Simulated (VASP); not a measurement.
Input of a VASP 6.6.1 run:

INCAR

```
SYSTEM = Cr
ALGO = Normal
EDIFF = 1E-6
ENCUT = 520
GGA = PS
ISIF = 2
ISMEAR = 0
LASPH = .TRUE.
LCHARG = .TRUE.
LELF = .TRUE.
LREAL = .FALSE.
LVHAR = .TRUE.
LWAVE = .FALSE.
NBANDS = 12
NELM = 80
PREC = Accurate
SIGMA = 0.1
```

KPOINTS

```
k-points
0
G
  20 20 20
  0 0 0
```

Contents of POSCAR:

```
Cr
1.0
   -1.4087533807      1.4087533807      1.4087533807
    1.4087533807     -1.4087533807      1.4087533807
    1.4087533807      1.4087533807     -1.4087533807
Cr
1
Direct
    0.0000000000      0.0000000000      0.0000000000
```

Potentials or basis: VASP PAW PBE potentials, release 64 (Cr_pv).

The run is started by

```sh
$ cat potpaw_PBE.64/Cr_pv/POTCAR > POTCAR
$ mpirun -np 1 vasp_std > vasp.out
```

(1) What does it give for the pressure?

(2) Predict the band gap on the k mesh.

## Answers

(1) -1.6 GPa.

(2) zero (bands 6 and 7 overlap by 3.53 eV).

Caveat: an empty level that is flat over the whole mesh can mark a ghost state of the potentials, or a narrow d or f band; the PAW data sets were made with another functional, which shifts forces and pressure a little; the run has no spin polarisation.

Timing: the PBEsol single point behind this needed 46 s on one MPI rank of Intel Xeon 8259CL. The machine was shared with other jobs, which can slow a run.
